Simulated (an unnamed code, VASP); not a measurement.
One calculation of FeCo4, two programs

```xyz
5
Lattice="-2.7599 2.7599 1.7455 2.7599 -2.7599 1.7455 2.7599 2.7599 -1.7455" Properties=species:S:1:pos:R:3 pbc="T T T"
Fe    0.0000    0.0000    0.0000
Co   -0.5520    1.6559    1.7455
Co    3.3118    1.1039    0.0000
Co    1.6559    0.5520    1.7455
Co    1.1039    2.2079    0.0000
```

Alike in both runs: task single point; functional PBE; k mesh 6 × 6 × 6; occupations gaussian, width 0.1 eV; collinear spin.

```csv
,VASP,unnamed code
version,VASP 6.6.1,unnamed code
potentials or method,"VASP PAW PBE potentials, release 64 (Fe, Co)","scalar-relativistic, plane waves, PAW"
plane-wave cutoff (eV),600,420
valence electrons in the cell,44,84
```

```csv
,VASP,unnamed code,unnamed code less VASP
gap on the k mesh at the Fermi level (eV),none,none,-
pressure (GPa),8.7,9.6,+0.94
"traceless stress, the component that is largest in VASP (GPa)",0.17,0.25,+0.078
rms of the force components (eV/Å),0.138,0.138,-0.0008
net moment per atom (μB),1.79,1.80,+0.008
size of the moment on the site where the two differ most (μB),1.62,1.69,+0.067
```

Site moments also hang on the region over which each program counts them. Atom by atom the forces differ by 0.001 eV/Å (rms over components). A gap of «none» marks a metal or a gap that the smearing closes. With one functional, cell and mesh, what is left measures potentials, basis and numerics. VASP's potentials hold 44 valence electrons a cell and the unnamed code's 84, so a difference there can come from the potentials and not from the codes.

How long it took:

|  | VASP | unnamed code |
| --- | --- | --- |
| wall time | not given | 30 s |
| run on | 1 core | 4 threads |
| processor | Intel Xeon Platinum 8559C (Emerald Rapids) | Intel Xeon at 2.5 GHz (Skylake/Cascade Lake) |
| launch command | `mpirun -np 1 vasp_std > vasp.out` | `dft run input.yaml --threads 4 --pin off --max-ram 8192MiB --backend cpu --events-out ev --progress --plain --runs-dir out` |

Each run was timed once on a shared host, so it is rough. A time includes anything else that the run computed. The unnamed code was a development build. These times show the scale of the cost.
